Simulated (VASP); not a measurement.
# BaF2 (Fm-3m) in VASP: further runs, part 2 of 2

VASP 6.6.1.

### Step 5. Single point, PBE (volume scaled by 1.10)

Input file INCAR:

```
SYSTEM = BaF2
PREC = Accurate
ENCUT = 600
EDIFF = 1E-6
ISMEAR = 0
SIGMA = 0.02
LREAL = .False.
LASPH = .True.
NELM = 120
ALGO = Normal
ISIF = 2
LWAVE = .False.
LCHARG = .False.
GGA = PE
NBANDS = 19
GGA_COMPAT = .False.
```

Input file KPOINTS:

```
Automatic mesh
0
Gamma
  6 6 6
  0 0 0
```

Input file POSCAR:

```
BaF2
1.0
    0.0000000000      3.2238117863      3.2238117863
    3.2238117863      0.0000000000      3.2238117863
    3.2238117863      3.2238117863      0.0000000000
Ba F
1 2
Direct
    0.0000000000      0.0000000000      0.0000000000
    0.2500000000      0.2500000000      0.2500000000
    0.7500000000      0.7500000000      0.7500000000
```

Potentials or basis: VASP PAW PBE potentials, release 64 (Ba_sv, F).

Command:

```console
cat potpaw_PBE.64/Ba_sv/POTCAR potpaw_PBE.64/F/POTCAR > POTCAR
mpirun -np 1 vasp_std > vasp.out
```

OUTCAR:

```text
SYSTEM = BaF2
   PREC = Accurate
   ENCUT = 600
   EDIFF = 1E-6
   ISMEAR = 0
   LREAL = .False.
   LASPH = .True.
   NELM = 120
   ISIF = 2
   GGA = PE

 ion  position               nearest neighbor table
   1  0.000  0.000  0.000-   3 2.79   3 2.79   3 2.79   2 2.79   3 2.79   2 2.79   2 2.79   2 2.79

   2  0.250  0.250  0.250-   1 2.79   1 2.79   1 2.79   1 2.79
   3  0.750  0.750  0.750-   1 2.79   1 2.79   1 2.79   1 2.79

  LATTYP: Found a face centered cubic cell.
 ALAT       =     6.4476235726

[... 533 lines left out ...]

  FORCE on cell =-STRESS in cart. coord.  units (eV):
  Direction    XX          YY          ZZ          XY          YZ          ZX
  --------------------------------------------------------------------------------------
  -------------------------------------------------------------------------------------
  Total       -1.4867055     -1.4867055     -1.4867055     -0.0000000      0.0000000     -0.0000000
  in kB      -35.5464713    -35.5464713    -35.5464713     -0.0000000      0.0000000     -0.0000000
  external PRESSURE =     -35.5464713 kB  Pullay stress =       0.0000000 kB

 VOLUME and BASIS-vectors are now :
 -----------------------------------------------------------------------------
  energy-cutoff  :      600.00
  volume of cell :       67.01
      direct lattice vectors                 reciprocal lattice vectors
     0.000000000  3.223811786  3.223811786    -0.155095903  0.155095903  0.155095903
     3.223811786  0.000000000  3.223811786     0.155095903 -0.155095903  0.155095903
     3.223811786  3.223811786  0.000000000     0.155095903  0.155095903 -0.155095903

 POSITION                                       TOTAL-FORCE (eV/Angst)
 -----------------------------------------------------------------------------------
      0.00000      0.00000      0.00000         0.000000      0.000000     -0.000000
      1.61191      1.61191      1.61191         0.000000      0.000000     -0.000000
      4.83572      4.83572      4.83572        -0.000000     -0.000000      0.000000
 -----------------------------------------------------------------------------------
    total drift:                                0.000000      0.000000      0.000000

  FREE ENERGIE OF THE ION-ELECTRON SYSTEM (eV)
  ---------------------------------------------------
  free  energy   TOTEN  =       -17.0803904918 eV

  energy  without entropy=      -17.0803904918  energy(sigma->0) =      -17.08039049
```

OSZICAR:

```text
N       E                     dE             d eps       ncg     rms          rms(c)
DAV:   1     0.154846658015E+03    0.15485E+03   -0.13364E+04   608   0.129E+03
DAV:   2    -0.103060583648E+02   -0.16515E+03   -0.16169E+03   776   0.264E+02
DAV:   3    -0.187693962120E+02   -0.84633E+01   -0.84326E+01   737   0.609E+01
DAV:   4    -0.189259968581E+02   -0.15660E+00   -0.15635E+00   842   0.726E+00
DAV:   5    -0.189276549514E+02   -0.16581E-02   -0.16580E-02   701   0.629E-01    0.822E+00
DAV:   6    -0.170766284323E+02    0.18510E+01   -0.82938E+00   635   0.199E+01    0.378E+00
DAV:   7    -0.170539905059E+02    0.22638E-01   -0.23290E-01   659   0.383E+00    0.194E+00
DAV:   8    -0.170698249828E+02   -0.15834E-01   -0.70936E-02   639   0.284E+00    0.257E-01
DAV:   9    -0.170768311672E+02   -0.70062E-02   -0.71549E-03   670   0.592E-01    0.142E-01
DAV:  10    -0.170803596040E+02   -0.35284E-02   -0.31391E-03   645   0.362E-01    0.339E-02
DAV:  11    -0.170803574911E+02    0.21129E-05   -0.65798E-05   692   0.618E-02    0.160E-02
DAV:  12    -0.170803901850E+02   -0.32694E-04   -0.38207E-05   626   0.435E-02    0.366E-03
DAV:  13    -0.170803904918E+02   -0.30673E-06   -0.58050E-07   628   0.575E-03
   1 F= -.17080390E+02 E0= -.17080390E+02  d E =-.146277E-12
```

stdout:

```text
POSCAR found type information on POSCAR BaF
 POSCAR found :  2 types and       3 ions
 scaLAPACK will be used
 LDA part: xc-table for (Slater+PW92), standard interpolation
 POSCAR, INCAR and KPOINTS ok, starting setup
 FFT: planning ... GRIDC
 FFT: planning ... GRID_SOFT
 FFT: planning ... GRID
 WAVECAR not read
 entering main loop
```

Run time: 12 s. Hardware: 1 thread of Intel Xeon 6975P-C (Granite Rapids), shared host; peak memory 0.2 GiB.

What came out:

```
Free energy            : -17.0804 eV
Pressure               : -3.6 GPa
Band gap on the k mesh : 6.25 eV, indirect (least direct gap 6.29 eV)
```

Caveat: spin-orbit coupling is left out, which moves the levels of the heavy elements. A k mesh can miss the band edges.

### Step 6. Single point, PBE (volume scaled by 0.94)

Input file INCAR:

```
ALGO     = Normal         # electronic algorithm
EDIFF    = 1E-6           # SCF threshold, eV
ENCUT    = 600            # plane-wave cutoff, eV
GGA      = PE             # functional
GGA_COMPAT= False        
ISIF     = 2              # what is computed and relaxed
ISMEAR   = 0              # smearing method
LASPH    = True           # aspherical terms in the spheres
LCHARG   = False          # write CHGCAR
LREAL    = False          # projectors in reciprocal space
LWAVE    = False          # write WAVECAR
NBANDS   = 19             # bands
NELM     = 120            # most SCF steps
PREC     = Accurate       # precision mode
SIGMA    = 0.02           # smearing width, eV
```

Input file KPOINTS:

```
k-points
0
Gamma
  6 6 6
```

Input file POSCAR:

```
BaF2
1.0
    0.0000000000      3.0592483528      3.0592483528
    3.0592483528      0.0000000000      3.0592483528
    3.0592483528      3.0592483528      0.0000000000
Ba F
1 2
Direct
    0.0000000000      0.0000000000      0.0000000000
    0.2500000000      0.2500000000      0.2500000000
    0.7500000000      0.7500000000      0.7500000000
```

Potentials or basis: VASP PAW PBE potentials, release 64 (Ba_sv, F).

Command:

```console
cat potpaw_PBE.64/Ba_sv/POTCAR potpaw_PBE.64/F/POTCAR > POTCAR
mpirun -np 1 vasp_std > vasp.out
```

Wall time 22 s (1 thread of Intel Xeon 6975P-C, shared host); peak memory 0.2 GiB.

The run converged. Its results:

```
Free energy            : -17.0556 eV
Pressure               : 5.1 GPa
Band gap on the k mesh : 6.96 eV, indirect (least direct gap 7.04 eV)
```

Levels at points of the mesh, in eV from the valence-band top:
| k point | band 8 | band 9 | band 10 | band 11 | band 12 | band 13 | band 14 | band 15 | band 16 | band 17 |
| --- | --- | --- | --- | --- | --- | --- | --- | --- | --- | --- |
| (0.00, 0.00, 0.00) | -1.60 | -1.60 | -0.08 | -0.08 | -0.08 | 6.96 | 9.34 | 9.34 | 11.72 | 11.72 |
| (0.50, 0.00, 0.00) | -1.18 | -0.70 | -0.34 | -0.15 | -0.15 | 9.35 | 9.35 | 9.36 | 9.96 | 11.90 |
| (0.50, 0.50, 0.00) | -0.40 | -0.40 | -0.29 | -0.29 | -0.15 | 7.33 | 9.22 | 10.92 | 12.28 | 12.28 |

Caveat: spin-orbit coupling is left out, which moves the levels of the heavy elements. A k mesh can miss the band edges.

### Step 7. The runs side by side

```csv
cell,gap on the mesh (eV),pressure (GPa)
"a = 4.417 Å, angles 60.0°, 3 atoms",6.68,0.9
"a = 4.460 Å, angles 60.0°, 3 atoms",6.54,-0.7
"a = 4.503 Å, angles 60.0°, 3 atoms",6.42,-2.1
"a = 4.559 Å, angles 60.0°, 3 atoms",6.25,-3.6
"a = 4.326 Å, angles 60.0°, 3 atoms",6.96,5.1
```

Alike in all rows: task single point; level PBE; potentials or basis VASP PAW PBE potentials, release 64 (Ba_sv, F); no spin polarisation; k mesh 6 × 6 × 6; cutoff (eV) 600; smearing gaussian 0.02 eV.

Caveats: spin-orbit coupling is left out, which moves the levels of the heavy elements.

Total energies depend on the potentials used, so only differences within one code and one set of settings carry meaning.
